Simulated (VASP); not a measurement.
Input of a VASP 6.6.1 run:

INCAR

```
PREC = Accurate
ENCUT = 600
EDIFF = 1E-6
ISMEAR = 0
SIGMA = 0.1
LREAL = F
LASPH = T
NELM = 200
ALGO = Normal
ISIF = 2
LWAVE = F
LCHARG = F
GGA = PE
NBANDS = 18
GGA_COMPAT = F
LMAXMIX = 6
```

File KPOINTS:

```
Automatic mesh
0
Gamma
  4 4 6
```

POSCAR

```
SmH3
1.0
    4.2077903500      0.0000000000      0.0000000000
    0.0000000000      4.2077903500      0.0000000000
    0.0000000000      0.0000000000      2.9571654100
Sm H
1 3
Direct
    0.0000000000      0.0000000000      0.0000000000
    0.5000000000      0.5000000000      0.0000000000
    0.5000000000      0.0000000000      0.5000000000
    0.0000000000      0.5000000000      0.5000000000
```

Potentials or basis: VASP PAW PBE potentials, release 64 (Sm, H).

Launch:

```console
$ cat potpaw_PBE.64/Sm/POTCAR potpaw_PBE.64/H/POTCAR > POTCAR
$ mpirun -np 1 vasp_std > vasp.out
```

Question: Predict the pressure.

Answer: -12.4 GPa.

Stress tensor (GPa, compression positive):
```
-20.45   0.00   0.00
  0.00 -20.45   0.00
  0.00   0.00   3.61
```

Caveat: the k points lie up to 0.37 Å⁻¹ apart; spin-orbit coupling is left out, which moves the levels of the heavy elements; without U or exact exchange the f levels are misplaced, which can close gaps and shift moments and volumes. Spin polarisation is off, so any magnetic state and its effect on volume and gap are missing.

Timing: the PBE single point behind this (4 atoms in its input) took 43 s (wall time) on one MPI rank of Intel Xeon Platinum 8488C (Sapphire Rapids). The host was shared with other jobs.
